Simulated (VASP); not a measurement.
# TiSe3: relaxation of cell and atoms with PBE

Crystal: TiSe3.

```
Ti Se
1.0
     4.29696    0.00000    0.00000
     0.00000    4.29696    0.00000
     0.00000    0.00000    4.29696
Ti Se
1 3
Direct
  0.00000 0.00000 0.00000
  0.00000 0.50000 0.50000
  0.50000 0.00000 0.50000
  0.50000 0.50000 0.00000
```

The cell was generated, and may not be a known phase.

```yaml
Program: VASP 6.6.1
Task: relaxation of cell and atoms
Functional: PBE
Potentials_or_basis: VASP PAW PBE potentials, release 64 (Ti_sv, Se)
Cutoff: 600 eV
k_mesh: 12 × 12 × 12
Occupations: gaussian, width 0.1 eV
Spin: collinear spin
Starting_moments: "[1.41, 0.0, 0.0, 0.0] μB"
Dipole_correction: no
Further_INCAR_settings: ALGO = Normal; EDIFF = 1e-06; IBRION = 2; EDIFFG = -0.01; NSW = 100; ISIF = 3
```

```json
{"Relaxed volume": "19.60 Å³/atom", "Relaxed cell": "a = 4.280 Å, b = 4.280 Å, c = 4.280 Å, α = 90.00°, β = 90.00°, γ = 90.00°", "Space group after relaxing (to 0.1 Å)": "Pm-3m (No. 221)", "Energy gained by relaxing": "0.7 meV/atom", "Ionic steps": "3", "Pressure after relaxing": "0.0 GPa", "Band gap on the k mesh": "zero (filled and empty bands overlap)", "Net moment": "0.00 μB per cell", "Valence electrons inside the program's atomic spheres": "Ti 10.00; Se 3.73"}
```

Step by step:
```tsv
step	energy change (eV)	largest force (eV/Å)	pressure (GPa)	volume (Å³)
1	0.0000	0.0000	-0.87	79.34
2	-0.0024	0.0000	0.30	78.11
3	-0.0026	0.0000	0.01	78.39
```

Final structure:
```cif
data_structure
_symmetry_space_group_name_H-M 'P 1'
_symmetry_Int_Tables_number 1
_cell_length_a 4.2798
_cell_length_b 4.2798
_cell_length_c 4.2798
_cell_angle_alpha 90.000
_cell_angle_beta 90.000
_cell_angle_gamma 90.000
_cell_volume 78.39
loop_
_atom_site_label
_atom_site_type_symbol
_atom_site_fract_x
_atom_site_fract_y
_atom_site_fract_z
_atom_site_occupancy
Ti1 Ti 0.00000 0.00000 0.00000 1
Se1 Se 0.00000 0.50000 0.50000 1
Se2 Se 0.50000 0.00000 0.50000 1
Se3 Se 0.50000 0.50000 0.00000 1
```

Levels at points of the mesh, in eV from the Fermi level:
Spin up:
```tsv
k point	band 12	band 13	band 14	band 15	band 16	band 17	band 18	band 19
(0.00, 0.00, 0.00)	-1.42	-1.42	-0.36	-0.36	-0.23	-0.23	-0.23	0.38
(0.50, 0.00, 0.00)	-3.22	-3.22	-2.35	-0.36	-0.36	-0.11	0.27	1.82
(0.50, 0.50, 0.00)	-3.12	-3.12	-2.95	-0.31	0.16	0.43	1.33	1.72
(0.50, 0.50, 0.50)	-0.13	0.36	0.36	0.41	0.41	0.41	1.38	1.38
```
Spin down:
| k point | band 11 | band 12 | band 13 | band 14 | band 15 | band 16 | band 17 | band 18 | band 19 | band 20 |
| --- | --- | --- | --- | --- | --- | --- | --- | --- | --- | --- |
| (0.00, 0.00, 0.00) | -1.42 | -1.42 | -1.42 | -0.36 | -0.36 | -0.23 | -0.23 | -0.23 | 0.38 | 0.96 |
| (0.50, 0.00, 0.00) | -3.77 | -3.22 | -3.22 | -2.35 | -0.36 | -0.36 | -0.11 | 0.27 | 1.82 | 1.98 |
| (0.50, 0.50, 0.00) | -3.69 | -3.12 | -3.12 | -2.95 | -0.31 | 0.16 | 0.43 | 1.33 | 1.72 | 1.72 |
| (0.50, 0.50, 0.50) | -6.33 | -0.13 | 0.36 | 0.36 | 0.41 | 0.41 | 0.41 | 1.38 | 1.38 | 1.38 |

It took 8 min on 4 MPI ranks on Oxide Virtual Turin-like Processor, with other jobs on the host, peak memory 0.41 GiB a rank.
